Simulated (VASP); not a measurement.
Crystal: AlIn2As2P.

```
Al In P As
1.0
     4.22818    0.00000    0.00000
     0.00000    4.22818    0.00000
     0.00000    0.00000    7.44881
Al In P As
1 2 1 2
Direct
  0.00000 0.00000 0.85136
  0.50000 0.50000 0.21651
  0.00000 0.00000 0.18430
  0.00000 0.00000 0.46430
  0.50000 0.00000 0.35961
  0.00000 0.50000 0.35961
```

The cell was generated, and may not be a known phase.

| Quantity | Value |
| --- | --- |
| Program | VASP 6.6.1 |
| Task | relaxation of cell and atoms |
| Functional | PBE |
| Potentials or basis | VASP PAW PBE potentials, release 64 (Al, In_d, P, As) |
| Cutoff | 600 eV |
| k mesh | 4 × 4 × 4 |
| Occupations | gaussian, width 0.1 eV |
| Spin | no spin polarisation |

At the start: pressure 51.2 GPa; volume 22.19 Å³/atom.

Task: Where does the relaxation end?

Result: Over 25 steps the energy falls by 1789.3 meV/atom and the volume is 32.93 Å³/atom (+48.4 %); space group P4mm (No. 99, to 0.1 Å) before and after.

The path:
| step | energy change (eV) | largest force (eV/Å) | pressure (GPa) | volume (Å³) |
| --- | --- | --- | --- | --- |
| 1 | 0.0000 | 13.4085 | 51.19 | 133.17 |
| 2 | -5.4401 | 3.1427 | -4.78 | 321.81 |
| 3 | -9.6273 | 2.7696 | -0.99 | 203.04 |
| 4 | -9.6604 | 2.7527 | -0.51 | 200.04 |
| 5 | -9.6910 | 2.7127 | 0.68 | 193.50 |
| 6 | -10.1341 | 1.0619 | -0.65 | 198.74 |
| 7 | -10.2265 | 0.7269 | -1.08 | 201.51 |
| 8 | -10.2703 | 0.6135 | -1.59 | 207.04 |
| 9 | -10.4130 | 0.6210 | -0.28 | 196.98 |
| 10 | -10.4475 | 0.8533 | 1.02 | 189.18 |
| 11 | -10.5516 | 0.6222 | 0.62 | 189.30 |
| 12 | -10.5813 | 0.4484 | 0.39 | 189.38 |
| 13 | -10.5821 | 0.4689 | 0.40 | 189.37 |
| 14 | -10.6104 | 0.3593 | -0.25 | 192.79 |
| 15 | -10.6137 | 0.3861 | -0.53 | 194.44 |
| 16 | -10.6372 | 0.3080 | -0.17 | 192.26 |
| 17 | -10.6507 | 0.3600 | 0.50 | 188.71 |
| 18 | -10.6652 | 0.3180 | 0.42 | 189.45 |
| 19 | -10.6812 | 0.3865 | 0.26 | 191.67 |
| 20 | -10.7012 | 0.4081 | -0.05 | 194.28 |
| 21 | -10.7154 | 0.4242 | -0.56 | 199.15 |
| 22 | -10.7292 | 0.2087 | -0.26 | 198.42 |
| 23 | -10.7325 | 0.0753 | -0.02 | 197.88 |
| 24 | -10.7347 | 0.0541 | 0.01 | 197.76 |
| 25 | -10.7358 | 0.0394 | 0.06 | 197.60 |

Final structure:
```
Al In P As
1.0
     4.69719    0.00000    0.00000
     0.00000    4.69719    0.00000
     0.00000    0.00000    8.95594
Al In P As
1 2 1 2
Direct
  0.00000 0.00000 0.76369
  0.50000 0.50000 0.22013
  0.00000 0.00000 0.11455
  0.00000 0.00000 0.49869
  0.50000 0.00000 0.41932
  0.00000 0.50000 0.41932
```

Caveat: the k points lie up to 0.33 Å⁻¹ apart in the final cell, too coarse for converged energies and pressures of a metal; the volume moved by over 15 % at a fixed basis, so the end points are rough.

The PBE cell relaxation behind this (6 atoms in its input) needed 15 min on one MPI rank of AMD EPYC 9R45 (Zen 5). The command was `mpirun -np 1 vasp_std > vasp.out`. The host was shared, so the time is rough.
